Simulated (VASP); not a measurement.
# Tl (Fm-3m) in VASP: single point with PBE

Aim: the single point of Tl with PBE.

All numbers are computed with VASP 6.6.1; they aren't measurements. Logs are shortened: lines on timing, memory, paths and dates and some standing lists are left out, and cuts for length are marked.

**1. The cell of the first run**

It takes space group Fm-3m (No. 225, cubic). The conventional cell has a = 4.961 Å, b = 4.961 Å, c = 4.961 Å, α = 90.00°, β = 90.00°, γ = 90.00°. Tl (site symmetry m-3m) has 12 Tl at 3.51 Å within 4.6 Å.

This isn't the form of Tl at room conditions, which is hcp.

**2. Single point, PBE, non-collinear spin, zero start, spin-orbit coupling**

Input file POSCAR:

```
Tl
1.0
    0.0000000000      2.4805782638      2.4805782638
    2.4805782638      0.0000000000      2.4805782638
    2.4805782638      2.4805782638      0.0000000000
Tl
1
Direct
    0.0000000000      0.0000000000      0.0000000000
```

Input file INCAR.step1:

```
PREC = Accurate
ENCUT = 520
EDIFF = 1E-7
ISMEAR = 0
SIGMA = 0.05
LREAL = F
LASPH = T
NELM = 150
ALGO = Normal
ISIF = 2
LWAVE = F
LCHARG = T
MAGMOM = 0 0 0
LSORBIT = T
GGA_COMPAT = F
LORBMOM = T
GGA = PE
NBANDS = 24
```

Input file KPOINTS.step1:

```
regular mesh
0
Gamma
  14 14 14
```

Input file INCAR.step2:

```
PREC = Accurate
ENCUT = 520
EDIFF = 1E-7
ISMEAR = -5
SIGMA = 0.05
LREAL = F
LASPH = T
NELM = 150
ALGO = Normal
ISIF = 2
LWAVE = F
LCHARG = F
MAGMOM = 0 0 0
LORBIT = 11
LSORBIT = T
GGA_COMPAT = F
LORBMOM = T
GGA = PE
NBANDS = 24
NEDOS = 2001
ICHARG = 11
```

Input file KPOINTS.step2:

```
regular mesh
0
Gamma
  21 21 21
```

Potentials or basis: VASP PAW PBE potentials, release 64 (Tl_d).

The run is started by

```sh
> cat potpaw_PBE.64/Tl_d/POTCAR > POTCAR
> cp INCAR.step1 INCAR
> cp KPOINTS.step1 KPOINTS
> mpirun -np 1 vasp_ncl > vasp.out
> cp INCAR.step2 INCAR
> cp KPOINTS.step2 KPOINTS
> mpirun -np 1 vasp_ncl > vasp.out
```

OUTCAR:

```text
PREC = Accurate
   ENCUT = 520
   EDIFF = 1E-7
   ISMEAR = -5
   LREAL = F
   LASPH = T
   NELM = 150
   ISIF = 2
   LORBIT = 11
   LSORBIT = T
   GGA = PE
   ICHARG = 11

 ion  position               nearest neighbor table
   1  0.000  0.000  0.000-

  LATTYP: Found a face centered cubic cell.
 ALAT       =     4.9611565276

  Lattice vectors:

 A1 = (   0.0000000000,   2.4805782638,   2.4805782638)
 A2 = (   2.4805782638,   0.0000000000,   2.4805782638)
 A3 = (   2.4805782638,   2.4805782638,   0.0000000000)

Analysis of symmetry for initial positions (statically):
=====================================================================
 Subroutine PRICEL returns:
 Original cell was already a primitive cell.

 Routine SETGRP: Setting up the symmetry group for a
 face centered cubic supercell.

 Subroutine GETGRP returns: Found 48 space group operations
 (whereof 48 operations were pure point group operations)
 out of a pool of 48 trial point group operations.

The static configuration has the point symmetry O_h .

Analysis of symmetry for dynamics (positions and initial velocities):
=====================================================================
 Subroutine PRICEL returns:
 Original cell was already a primitive cell.

 Routine SETGRP: Setting up the symmetry group for a
 face centered cubic supercell.

 Subroutine GETGRP returns: Found 48 space group operations
 (whereof 48 operations were pure point group operations)
 out of a pool of 48 trial point group operations.

The dynamic configuration has the point symmetry O_h .

Analysis of structural, dynamic, and magnetic symmetry:
=====================================================================
 Subroutine PRICEL returns:
 Original cell was already a primitive cell.

 Routine SETGRP: Setting up the symmetry group for a
 face centered cubic supercell.

 Subroutine GETGRP returns: Found 48 space group operations
 (whereof 48 operations were pure point group operations)
 out of a pool of 48 trial point group operations.

The overall configuration has the point symmetry O_h .

 Subroutine INISYM returns: Found 48 space group operations
 (whereof 48 operations are pure point group operations),
 and found     1 'primitive' translations

----------------------------------------------------------------------------------------

                                     Primitive cell

  volume of cell :      30.5273

[... 145 lines left out ...]
      2      -6.8239      1.00000
      3      -6.8239      1.00000
      4      -6.8239      1.00000
      5      -4.7664      1.00000
      6      -4.7664      1.00000
[... 637 lines left out ...]
     23      19.0413      0.00000
     24      19.0413      0.00000

 [... further k-points ...]

------------------------ aborting loop because EDIFF is reached ----------------------------------------

  FORCE on cell =-STRESS in cart. coord.  units (eV):
  Direction    XX          YY          ZZ          XY          YZ          ZX
  --------------------------------------------------------------------------------------
  -------------------------------------------------------------------------------------
  Total        0.0033071      0.0033071      0.0033071     -0.0000000     -0.0000000     -0.0000000
  in kB        0.1735665      0.1735665      0.1735665     -0.0000000     -0.0000000     -0.0000000
  external PRESSURE =       0.1735665 kB  Pullay stress =       0.0000000 kB

 VOLUME and BASIS-vectors are now :
 -----------------------------------------------------------------------------
  energy-cutoff  :      520.00
  volume of cell :       30.53
      direct lattice vectors                 reciprocal lattice vectors
     0.000000000  2.480578264  2.480578264    -0.201565904  0.201565904  0.201565904
     2.480578264  0.000000000  2.480578264     0.201565904 -0.201565904  0.201565904
     2.480578264  2.480578264  0.000000000     0.201565904  0.201565904 -0.201565904

 POSITION                                       TOTAL-FORCE (eV/Angst)
 -----------------------------------------------------------------------------------
      0.00000      0.00000      0.00000        -0.000000     -0.000000     -0.000000
 -----------------------------------------------------------------------------------
    total drift:                               -0.000000      0.000000     -0.000000

  FREE ENERGIE OF THE ION-ELECTRON SYSTEM (eV)
  ---------------------------------------------------
  free  energy   TOTEN  =        -2.5059620604 eV

  energy  without entropy=       -2.5059620604  energy(sigma->0) =       -2.50596206

 orbital moment (x)

 # of ion     p       d       tot
 ----------------------------------------
  1        -0.000   0.000   0.000
 ----------------------------------------
           -0.000   0.000   0.000

 orbital moment (y)

 # of ion     p       d       tot
 ----------------------------------------
  1         0.000   0.000   0.000
 ----------------------------------------
            0.000   0.000   0.000

 orbital moment (z)

 # of ion     p       d       tot
 ----------------------------------------
  1         0.000  -0.000  -0.000
 ----------------------------------------
            0.000  -0.000  -0.000

 Spin-Orbit-Coupling matrix elements

 Ion:    1  E_soc:     -0.6292053
 l=   1
     0.0000000    -0.0560589    -0.0560589
    -0.0560589     0.0000000    -0.0560589
    -0.0560589    -0.0560589     0.0000000
 l=   2
     0.0000000    -0.0095978     0.0000000    -0.0095978    -0.0392108
    -0.0095978     0.0000000    -0.0294081    -0.0095978    -0.0098027
     0.0000000    -0.0294081     0.0000000    -0.0294081     0.0000000
    -0.0095978    -0.0095978    -0.0294081     0.0000000    -0.0098027
    -0.0392108    -0.0098027     0.0000000    -0.0098027     0.0000000
 l=   3
     0.0000000     0.0000000     0.0000000     0.0000000     0.0000000     0.0000000     0.0000000
     0.0000000     0.0000000     0.0000000     0.0000000     0.0000000     0.0000000     0.0000000
     0.0000000     0.0000000     0.0000000     0.0000000     0.0000000     0.0000000     0.0000000
     0.0000000     0.0000000     0.0000000     0.0000000     0.0000000     0.0000000     0.0000000
     0.0000000     0.0000000     0.0000000     0.0000000     0.0000000     0.0000000     0.0000000
     0.0000000     0.0000000     0.0000000     0.0000000     0.0000000     0.0000000     0.0000000
     0.0000000     0.0000000     0.0000000     0.0000000     0.0000000     0.0000000     0.0000000

 total charge

# of ion       s       p       d       tot
------------------------------------------
    1        1.176   0.381   9.638  11.195

 magnetization (x)

# of ion       s       p       d       tot
------------------------------------------
    1       -0.000  -0.000  -0.000  -0.000

 magnetization (y)

# of ion       s       p       d       tot
------------------------------------------
    1        0.000  -0.000  -0.000   0.000

 magnetization (z)

# of ion       s       p       d       tot
------------------------------------------
    1        0.000  -0.000  -0.000  -0.000
```

OUTCAR.step1:

```text
PREC = Accurate
   ENCUT = 520
   EDIFF = 1E-7
   ISMEAR = 0
   LREAL = F
   LASPH = T
   NELM = 150
   ISIF = 2
[... 935 lines left out ...]
     0.0000000     0.0000000     0.0000000     0.0000000     0.0000000     0.0000000     0.0000000
     0.0000000     0.0000000     0.0000000     0.0000000     0.0000000     0.0000000     0.0000000
     0.0000000     0.0000000     0.0000000     0.0000000     0.0000000     0.0000000     0.0000000
     0.0000000     0.0000000     0.0000000     0.0000000     0.0000000     0.0000000     0.0000000
     0.0000000     0.0000000     0.0000000     0.0000000     0.0000000     0.0000000     0.0000000

=======================================================================

 ========================================================
```

OSZICAR.step1:

```text
N       E                     dE             d eps       ncg     rms          rms(c)
DAV:   1     0.675375713667E+02    0.67538E+02   -0.67464E+03  5144   0.998E+02
DAV:   2    -0.113728407200E+01   -0.68675E+02   -0.66775E+02  5880   0.252E+02
DAV:   3    -0.251863824844E+01   -0.13814E+01   -0.13769E+01  6160   0.315E+01
DAV:   4    -0.252714536615E+01   -0.85071E-02   -0.85064E-02  6032   0.270E+00
DAV:   5    -0.252727464076E+01   -0.12927E-03   -0.12927E-03  6144   0.331E-01    0.239E+00
DAV:   6    -0.250840337559E+01    0.18871E-01   -0.26916E-02  6032   0.163E+00    0.164E+00
DAV:   7    -0.250514352181E+01    0.32599E-02   -0.91092E-03  5888   0.941E-01    0.756E-01
DAV:   8    -0.250501823729E+01    0.12528E-03   -0.18067E-04  6152   0.118E-01    0.317E-01
DAV:   9    -0.250496986825E+01    0.48369E-04   -0.18112E-04  5896   0.133E-01    0.151E-02
DAV:  10    -0.250497382250E+01   -0.39543E-05   -0.50160E-06  6016   0.227E-02    0.697E-03
DAV:  11    -0.250497467093E+01   -0.84843E-06   -0.55744E-07  5984   0.669E-03    0.109E-03
DAV:  12    -0.250497466236E+01    0.85713E-08   -0.10459E-08  3808   0.802E-04
   1 F= -.25049747E+01 E0= -.25042448E+01  d E =-.145975E-02  mag=    -0.0000     0.0000    -0.0000
```

It took 5 min on 1 thread of AMD EPYC 9R14 (Zen 4), shared host; peak memory 0.42 GiB.

Results:

| Quantity | Value |
| --- | --- |
| Net moment | 0.00 μB per cell |
| Valence electrons inside the program's atomic spheres | Tl 11.20 |

Moments on the atoms (μB; x, y, z):
```
Tl  0.00 0.00 0.00
```
